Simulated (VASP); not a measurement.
# MgO in VASP: single point with PBE+D3(BJ)

Aim: the single point of MgO with PBE+D3(BJ).

Program: VASP 6.6.1. These are calculated values, not measurements. Logs are shortened: lines on timing, memory, paths and dates and some standing lists are left out, and cuts for length are marked.

## Step 1: The cell of the first run

The cell holds a slab with vacuum, 4 atoms: a = 3.295 Å, b = 3.295 Å, c = 17.500 Å, α = 90.00°, β = 90.00°, γ = 120.00°.

## Step 2: Single point, PBE+D3(BJ)

INCAR reads:

```
SYSTEM = MgO
ALGO = Normal
DIPOL = 0.5 0.5 0.381
EDIFF = 1E-6
ENCUT = 520
GGA = PE
GGA_COMPAT = .False.
IDIPOL = 3
ISIF = 2
ISMEAR = 0
IVDW = 12
LASPH = .True.
LCHARG = .False.
LDIPOL = .True.
LREAL = .False.
LWAVE = .False.
NBANDS = 16
NELM = 120
NELMDL = -8
PREC = Accurate
SIGMA = 0.05
```

KPOINTS reads:

```
k-points
0
Gamma
  9 9 1
  0 0 0
```

POSCAR reads:

```
MgO
1.0
    3.2945171183      0.0000000000      0.0000000000
   -1.6472585592      2.8531355176      0.0000000000
    0.0000000000      0.0000000000     17.5000000000
Mg O
2 2
Direct
    0.3333333333      0.6666666667      0.2571428571
    0.6666666667      1.3333333333      0.5057142857
    0.6666666667      0.3333333333      0.2571428571
    1.0000000000      1.0000000000      0.5057142857
```

Potentials or basis: VASP PAW PBE potentials, release 64 (Mg, O).

On the command line:

```sh
cat potpaw_PBE.64/Mg/POTCAR potpaw_PBE.64/O/POTCAR > POTCAR
mpirun -np 1 vasp_std > vasp.out
```

OUTCAR:

```text
SYSTEM = MgO
   EDIFF = 1E-6
   ENCUT = 520
   GGA = PE
   ISIF = 2
   ISMEAR = 0
   IVDW = 12
   LASPH = .True.
   LREAL = .False.
   NELM = 120
   NELMDL = -8
   PREC = Accurate
 IVDW          = 12

 ion  position               nearest neighbor table
   1  0.333  0.667  0.257-   3 1.90   3 1.90   3 1.90
   2  0.667  0.333  0.506-   4 1.90   4 1.90   4 1.90
   3  0.667  0.333  0.257-   1 1.90   1 1.90   1 1.90
   4  0.000  0.000  0.506-   2 1.90   2 1.90   2 1.90

  LATTYP: Found a hexagonal cell.
 ALAT       =     3.2945171183
 C/A-ratio  =     5.3118558416

  Lattice vectors:

 A1 = (   3.2945171183,   0.0000000000,   0.0000000000)
 A2 = (  -1.6472585592,   2.8531355176,   0.0000000000)
 A3 = (   0.0000000000,   0.0000000000,  17.5000000000)

Analysis of symmetry for initial positions (statically):
=====================================================================
 Subroutine PRICEL returns:
 Original cell was already a primitive cell.

 Routine SETGRP: Setting up the symmetry group for a
 hexagonal supercell.

 Subroutine GETGRP returns: Found  6 space group operations
 (whereof  6 operations were pure point group operations)
 out of a pool of 24 trial point group operations.

The static configuration has the point symmetry C_3v.

Analysis of symmetry for dynamics (positions and initial velocities):
=====================================================================
 Subroutine PRICEL returns:
 Original cell was already a primitive cell.

 Routine SETGRP: Setting up the symmetry group for a
 hexagonal supercell.

 Subroutine GETGRP returns: Found  6 space group operations
 (whereof  6 operations were pure point group operations)
 out of a pool of 24 trial point group operations.

The dynamic configuration has the point symmetry C_3v.

 Subroutine INISYM returns: Found  6 space group operations
 (whereof  6 operations are pure point group operations),
 and found     1 'primitive' translations

----------------------------------------------------------------------------------------

                                     Primitive cell

  volume of cell :     164.4948

  direct lattice vectors                    reciprocal lattice vectors
     3.294517118  0.000000000  0.000000000     0.303534620  0.175245794  0.000000000
    -1.647258559  2.853135518  0.000000000     0.000000000  0.350491589  0.000000000
     0.000000000  0.000000000 17.500000000     0.000000000  0.000000000  0.057142857

  length of vectors
     3.294517118  3.294517118 17.500000000     0.350491589  0.350491589  0.057142857

  position of ions in fractional coordinates (direct lattice)
     0.333333333  0.666666667  0.257142857
     0.666666667  0.333333333  0.505714286
     0.666666667  0.333333333  0.257142857
     0.000000000  0.000000000  0.505714286

  ion indices of the primitive-cell ions
   primitive index   ion index
                 1           1
                 2           2
                 3           3
                 4           4

----------------------------------------------------------------------------------------

 KPOINTS: k-points

Automatic generation of k-mesh.
 Grid dimensions read from file:
 generate k-points for:    9    9    1

 Generating k-lattice:

  Cartesian coordinates                     Fractional coordinates (reciprocal lattice)
     0.033726069  0.019471755  0.000000000     0.111111111 -0.000000000  0.000000000
     0.000000000  0.038943510  0.000000000     0.000000000  0.111111111  0.000000000
     0.000000000  0.000000000  0.057142857     0.000000000  0.000000000  1.000000000

  Length of vectors
     0.038943510  0.038943510  0.057142857

  Shift w.r.t. Gamma in fractional coordinates (k-lattice)
     0.000000000  0.000000000  0.000000000

 Subroutine IBZKPT returns following result:
 ===========================================

 Found     12 irreducible k-points:

 Following reciprocal coordinates:
            Coordinates               Weight
  0.000000  0.000000  0.000000      1.000000
  0.111111 -0.000000  0.000000      6.000000
  0.222222 -0.000000  0.000000      6.000000
  0.333333 -0.000000  0.000000      6.000000
  0.444444 -0.000000  0.000000      6.000000
  0.111111  0.111111  0.000000      6.000000
  0.222222  0.111111  0.000000     12.000000
  0.333333  0.111111  0.000000     12.000000
  0.444444  0.111111  0.000000      6.000000
  0.222222  0.222222  0.000000      6.000000
  0.333333  0.222222  0.000000     12.000000
  0.333333  0.333333  0.000000      2.000000
   k-points           NKPTS =     12   k-points in BZ     NKDIM =     12   number of bands    NBANDS=     16
   number of dos      NEDOS =    301   number of ions     NIONS =      4
   total plane-waves  NPLWV = 109760
   dimension x,y,z NGX =    28 NGY =   28 NGZ =  140
   dimension x,y,z NGXF=    56 NGYF=   56 NGZF=  280
   ions per type =               2   2
   NGX,Y,Z   is equivalent  to a cutoff of  14.13, 14.13, 13.30 a.u.
   NGXF,Y,Z  is equivalent  to a cutoff of  28.26, 28.26, 26.60 a.u.
 SYSTEM =  MgO
   PREC   = accura    normal or accurate (medium, high low for compatibility)
   ISTART =      0    job   : 0-new  1-cont  2-samecut
   ICHARG =      2    charge: 1-file 2-atom 10-const
   ISPIN  =      1    spin polarized calculation?
   LNONCOLLINEAR =      F non collinear calculations
   LSORBIT =      F    spin-orbit coupling
   LASPH  =      T    aspherical Exc in radial PAW
   ENCUT  =  520.0 eV  38.22 Ry    6.18 a.u.   6.13  6.13 32.54*2*pi/ulx,y,z
   NELM   =    120;   NELMIN=  2; NELMDL= -8     # of ELM steps
   EDIFF  = 0.1E-05   stopping-criterion for ELM
   LREAL  =      F    real-space projection
   EDIFFG = 0.1E-04   stopping-criterion for IOM
   NSW    =      0    number of steps for IOM
   IBRION =     -1    ionic relax: 0-MD 1-quasi-New 2-CG
   NFREE  =      0    steps in history (QN), initial steepest desc. (CG)
   ISIF   =      2    stress and relaxation
   ISYM   =      2    0-nonsym 1-usesym 2-fastsym
   POTIM  = 0.5000    time-step for ionic-motion
   TEBEG  =    0.0;   TEEND  =   0.0 temperature during run
   PSTRESS=    0.0 pullay stress
   NELECT =      16.0000    total number of electrons
   NUPDOWN=      -1.0000    fix difference up-down
   EMIN   =  10.00;   EMAX   =-10.00  energy-range for DOS
   EFERMI =   0.00;   METHOD = LEGACY
   ISMEAR =     0;   SIGMA  =   0.05  broadening in eV -4-tet -1-fermi 0-gaus
   EFERMI_NEDOS =   21; number of points for ismear=-14 and -15
   IALGO  =     38    algorithm
   IMIX   =      4    mixing-type and parameters
     AMIX     =   0.40;   BMIX     =  1.00
     AMIX_MAG =   1.60;   BMIX_MAG =  1.00
  volume/ion in A,a.u.               =      41.12       277.52
  Fermi-wavevector in a.u.,A,eV,Ry     =   0.752889  1.422753  7.712344  0.566841
  Thomas-Fermi vector in A             =   1.850203
   LORBIT       =      0    0 simple, 1 ext, 2 COOP (PROOUT), +10 PAW based schemes
   GGA     = PE    functional components
   LHFCALC =     F    Hartree Fock is set to
   AEXX    =    0.0000 exact exchange contribution
   IVDW    =    12    specifies the selected vdW correction
   LEPSILON=     F    determine dielectric tensor
   LRPA    =     F    only Hartree local field effects (RPA)
 non-spin polarized calculation
 Gauss-broadening in eV      SIGMA  =   0.05
  energy-cutoff  :      520.00
  volume of cell :      164.49
 maximum number of plane-waves:      4470
 NGX is ok and might be reduce to    28
   NGX = 13   NGY = 13   NGZ = 65

 dipolmoment           0.000000      0.000000     -0.000007 electrons x Angstroem

 number of electron      15.9999999 magnetization

 dipolmoment           0.000000      0.000000      0.001459 electrons x Angstroem

 Free energy of the ion-electron system (eV)
  ---------------------------------------------------
  ext. energy  EPLUGINS =         0.00000000
  ---------------------------------------------------
  free energy    TOTEN  =       -21.98225956 eV

  energy without entropy =      -21.98225956  energy(sigma->0) =      -21.98225956

 E-fermi :  -3.4355     XC(G=0):  -3.8605

 val. band max:       -3.6505269430   @ k =   0.3333   0.3333   0.0000
 cond. band min:      -0.6373722664   @ k =   0.0000   0.0000   0.0000
 fundamental gap:      3.0131546767
 Fermi energy:        -3.4354516915

 k-point     1 :       0.0000    0.0000    0.0000
  band No.  band energies     occupation
      1     -19.0232      2.00000
      2     -18.9966      2.00000
      3      -4.8091      2.00000
      4      -4.4443      2.00000
      5      -4.0006      2.00000
      6      -4.0006      2.00000
[... 8 lines left out ...]
     15       4.9074      0.00000
     16       7.6456      0.00000

 k-point     2 :       0.1111   -0.0000    0.0000
  band No.  band energies     occupation
      1     -18.9770      2.00000
      2     -18.9506      2.00000
      3      -4.7139      2.00000
      4      -4.3888      2.00000
      5      -4.3183      2.00000
      6      -4.2763      2.00000
[... 8 lines left out ...]
     15       5.1393      0.00000
     16       7.8368      0.00000

 k-point     3 :       0.2222   -0.0000    0.0000
  band No.  band energies     occupation
      1     -18.8577      2.00000
      2     -18.8316      2.00000
      3      -5.0023      2.00000
      4      -4.9576      2.00000
      5      -4.4341      2.00000
      6      -4.1545      2.00000
[... 8 lines left out ...]
     15       5.7753      0.00000
     16       7.8828      0.00000

 k-point     4 :       0.3333   -0.0000    0.0000
  band No.  band energies     occupation
      1     -18.7177      2.00000
      2     -18.6920      2.00000
      3      -5.6060      2.00000
      4      -5.5649      2.00000
      5      -4.1734      2.00000
      6      -4.1480      2.00000
[... 8 lines left out ...]
     15       6.4307      0.00000
     16       6.7381      0.00000

 k-point     5 :       0.4444   -0.0000    0.0000
  band No.  band energies     occupation
      1     -18.6237      2.00000
      2     -18.5982      2.00000
      3      -5.9517      2.00000
      4      -5.9158      2.00000
      5      -4.2219      2.00000
      6      -4.1961      2.00000
[... 8 lines left out ...]
     15       5.8605      0.00000
     16       6.3207      0.00000

 k-point     6 :       0.1111    0.1111    0.0000
  band No.  band energies     occupation
      1     -18.8942      2.00000
      2     -18.8680      2.00000
      3      -4.8002      2.00000
      4      -4.7536      2.00000
      5      -4.5116      2.00000
      6      -4.2161      2.00000
[... 8 lines left out ...]
     15       5.5763      0.00000
     16       7.9705      0.00000

 k-point     7 :       0.2222    0.1111    0.0000
  band No.  band energies     occupation
      1     -18.7642      2.00000
      2     -18.7383      2.00000
      3      -5.3499      2.00000
      4      -5.3060      2.00000
      5      -4.2427      2.00000
      6      -4.2216      2.00000
[... 8 lines left out ...]
     15       6.3476      0.00000
     16       7.3192      0.00000

 k-point     8 :       0.3333    0.1111    0.0000
  band No.  band energies     occupation
      1     -18.6466      2.00000
      2     -18.6211      2.00000
      3      -5.7617      2.00000
      4      -5.7239      2.00000
      5      -4.3665      2.00000
      6      -4.3410      2.00000
[... 8 lines left out ...]
     15       6.1231      0.00000
     16       6.4391      0.00000

 k-point     9 :       0.4444    0.1111    0.0000
  band No.  band energies     occupation
      1     -18.5993      2.00000
      2     -18.5738      2.00000
      3      -5.9111      2.00000
      4      -5.8768      2.00000
      5      -4.4156      2.00000
      6      -4.3898      2.00000
[... 8 lines left out ...]
     15       6.5815      0.00000
     16       6.6069      0.00000

 k-point    10 :       0.2222    0.2222    0.0000
  band No.  band energies     occupation
      1     -18.6561      2.00000
      2     -18.6305      2.00000
      3      -5.5888      2.00000
      4      -5.5487      2.00000
      5      -4.5461      2.00000
      6      -4.5208      2.00000
[... 8 lines left out ...]
     15       6.5250      0.00000
     16       6.7680      0.00000

 k-point    11 :       0.3333    0.2222    0.0000
  band No.  band energies     occupation
      1     -18.5844      2.00000
      2     -18.5590      2.00000
      3      -5.6654      2.00000
      4      -5.6316      2.00000
      5      -4.8123      2.00000
      6      -4.7857      2.00000
[... 8 lines left out ...]
     15       6.3653      0.00000
     16       6.5581      0.00000

 k-point    12 :       0.3333    0.3333    0.0000
  band No.  band energies     occupation
      1     -18.5600      2.00000
      2     -18.5346      2.00000
      3      -5.3533      2.00000
      4      -5.3362      2.00000
      5      -5.2581      2.00000
      6      -5.2395      2.00000
[... 8 lines left out ...]
     15       5.7239      0.00000
     16       7.0942      0.00000

------------------------ aborting loop because EDIFF is reached ----------------------------------------

 vacuum level on the upper side and lower side of the slab       (xc-potential included)         0.004        -0.022

 Edisp (eV)   -0.40672

 E8    (eV) :    -0.1634

  FORCE on cell =-STRESS in cart. coord.  units (eV):
  Direction    XX          YY          ZZ          XY          YZ          ZX
  --------------------------------------------------------------------------------------
  -------------------------------------------------------------------------------------
  Total      -0.11232    -0.11232    -0.45890     0.00000     0.00000    -0.00000
  in kB      -1.09400    -1.09400    -4.46969     0.00000     0.00000    -0.00000
  external pressure =       -2.22 kB  Pullay stress =        0.00 kB

 VOLUME and BASIS-vectors are now :
 -----------------------------------------------------------------------------
  energy-cutoff  :      520.00
  volume of cell :      164.49
      direct lattice vectors                 reciprocal lattice vectors
     3.294517118  0.000000000  0.000000000     0.303534620  0.175245794  0.000000000
    -1.647258559  2.853135518  0.000000000     0.000000000  0.350491589  0.000000000
     0.000000000  0.000000000 17.500000000     0.000000000  0.000000000  0.057142857

 POSITION                                       TOTAL-FORCE (eV/Angst)
 -----------------------------------------------------------------------------------
     -0.00000      1.90209      4.50000        -0.000000      0.000000      0.084442
      1.64726      0.95105      8.85000         0.000000     -0.000000     -0.092152
      1.64726      0.95105      4.50000        -0.000000     -0.000000      0.009755
      0.00000      0.00000      8.85000         0.000000     -0.000000     -0.002044
 -----------------------------------------------------------------------------------
    total drift:                               -0.000000      0.000000      0.000604

  FREE ENERGIE OF THE ION-ELECTRON SYSTEM (eV)
  ---------------------------------------------------
  free  energy   TOTEN  =       -22.3889789517 eV

  energy  without entropy=      -22.3889789517  energy(sigma->0) =      -22.38897895

 vacuum level on the upper side and lower side of the slab         1.831         1.853
```

It took 62 s on 1 thread of Intel Xeon 8481C, shared host; peak memory 0.32 GiB.

Results:

| Property | Result |
| --- | --- |
| Free energy | -22.3890 eV |
| Largest force | 0.092 eV/Å |
| Band gap on the k mesh | 3.01 eV (least direct gap 3.34 eV) |
| Dispersion energy per atom | -0.102 eV |

Forces on the atoms (eV/Å):
```
Mg   0.000  0.000  0.084
Mg   0.000  0.000 -0.092
O    0.000  0.000  0.010
O    0.000  0.000 -0.002
```

Levels at points of the mesh, in eV from the valence-band top:
| k point | band 5 | band 6 | band 7 | band 8 | band 9 | band 10 | band 11 | band 12 |
| --- | --- | --- | --- | --- | --- | --- | --- | --- |
| (0.00, 0.00, 0.00) | -0.35 | -0.35 | -0.33 | -0.33 | 3.01 | 4.00 | 5.10 | 6.27 |
